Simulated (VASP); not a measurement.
A run of VASP 6.6.1 is set up as follows.

The input INCAR:

```
SYSTEM = HfC
  PREC = Accurate
  ENCUT = 600
  EDIFF = 1E-6
  ISMEAR = 0
  SIGMA = 0.1
  LREAL = .FALSE.
  LASPH = .TRUE.
  NELM = 120
  ALGO = Normal
  ISIF = 2
  LWAVE = .FALSE.
  LCHARG = .FALSE.
  GGA = PE
  IVDW = 12
  NBANDS = 14
  GGA_COMPAT = .FALSE.
```

KPOINTS

```
Automatic mesh
0
G
  6 6 6
  0 0 0
```

Contents of POSCAR:

```
HfC
1.0
    0.0000000000      2.3100000000      2.3100000000
    2.3100000000      0.0000000000      2.3100000000
    2.3100000000      2.3100000000      0.0000000000
Hf C
1 1
Direct
    0.0000000000      0.0000000000      0.0000000000
    0.5000000000      0.5000000000      0.5000000000
```

Potentials or basis: VASP PAW PBE potentials, release 64 (Hf_pv, C).

Launch:

```sh
$ cat potpaw_PBE.64/Hf_pv/POTCAR potpaw_PBE.64/C/POTCAR > POTCAR
$ mpirun -np 1 vasp_std > vasp.out
```

Estimate the dispersion energy per atom.

-0.365 eV.

Predict the pressure.

-0.7 GPa.

What does it give for the band gap on the k mesh?

Zero (bands 7 and 8 overlap by 1.36 eV).

Caveat: the k points lie up to 0.39 Å⁻¹ apart, too coarse for converged energies and pressures of a metal; spin-orbit coupling is left out, which moves the levels of the heavy elements.

Timing: the PBE+D3(BJ) single point behind this (2 atoms in its input) took 5.1 s of wall time on one MPI rank of Intel Xeon 8481C. The host was shared, so the time is rough.
